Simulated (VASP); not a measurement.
A run of VASP 6.6.1 is set up as follows.

File INCAR:

```
SYSTEM = HfO2
PREC = Accurate ; ENCUT = 520
EDIFF = 1E-6 ; ISMEAR = 0
SIGMA = 0.01 ; LREAL = .False.
LASPH = .True. ; NELM = 120
ALGO = Normal ; ISIF = 2
LWAVE = .False. ; LCHARG = .False.
NBANDS = 56 ; GGA_COMPAT = .False.
```

Contents of KPOINTS:

```
regular mesh
0
Gamma
  3 3 3
  0 0 0
```

The input POSCAR:

```
HfO2
1.0
    5.1811032543      0.0000000000      0.0000000000
    0.0000000000      4.9756005029      0.0000000000
    0.0000000000      0.0000000000      4.9961120840
Hf O
4 8
Direct
    0.9670465447      0.7319176847      0.7535033115
    0.0329534062      0.2680822142      0.2535033199
    0.4670466658      0.2680822142      0.7535033115
    0.5329532851      0.7319176847      0.2535033199
    0.6310223594      0.9268742531      0.8891960239
    0.3689775915      0.0731258468      0.3891960323
    0.1310224805      0.0731258468      0.8891960239
    0.8689774704      0.9268742531      0.3891960323
    0.7643995508      0.4585008380      0.0013006113
    0.2356005932      0.5414990610      0.5013006029
    0.2643994788      0.5414990610      0.0013006113
    0.7356004721      0.4585008380      0.5013006029
```

Potentials or basis: VASP PAW LDA potentials, release 64 (Hf_pv, O).

Command:

```bash
$ cat potpaw_LDA.64/Hf_pv/POTCAR potpaw_LDA.64/O/POTCAR > POTCAR
$ mpirun -np 1 vasp_std > vasp.out
```

**Question.** What does it give for the largest force?

**Answer.** 0.051 eV/Å.

**Question.** What does it give for the band gap on the k mesh?

**Answer.** 4.36 eV (least direct gap 4.67 eV).

**Question.** Estimate the pressure.

**Answer.** -2.6 GPa.

Forces in eV/Å, atoms in the order of the input:
```
Hf  -0.033 -0.011 -0.038
Hf   0.033  0.011 -0.038
Hf  -0.033  0.011 -0.038
Hf   0.033 -0.011 -0.038
O    0.025  0.003  0.016
O   -0.025 -0.003  0.016
O    0.025 -0.003  0.016
O   -0.025  0.003  0.016
O    0.006  0.030  0.022
O   -0.006 -0.030  0.022
O    0.006 -0.030  0.022
O   -0.006  0.030  0.022
```

Caveat: the k points lie up to 0.42 Å⁻¹ apart; spin-orbit coupling is left out, which moves the levels of the heavy elements. A k mesh can miss the band edges.

Run time: the LDA single point behind this (12 atoms in its input) took 78 s (wall time) on one MPI rank of Intel Xeon 8481C. The host was shared with other jobs.
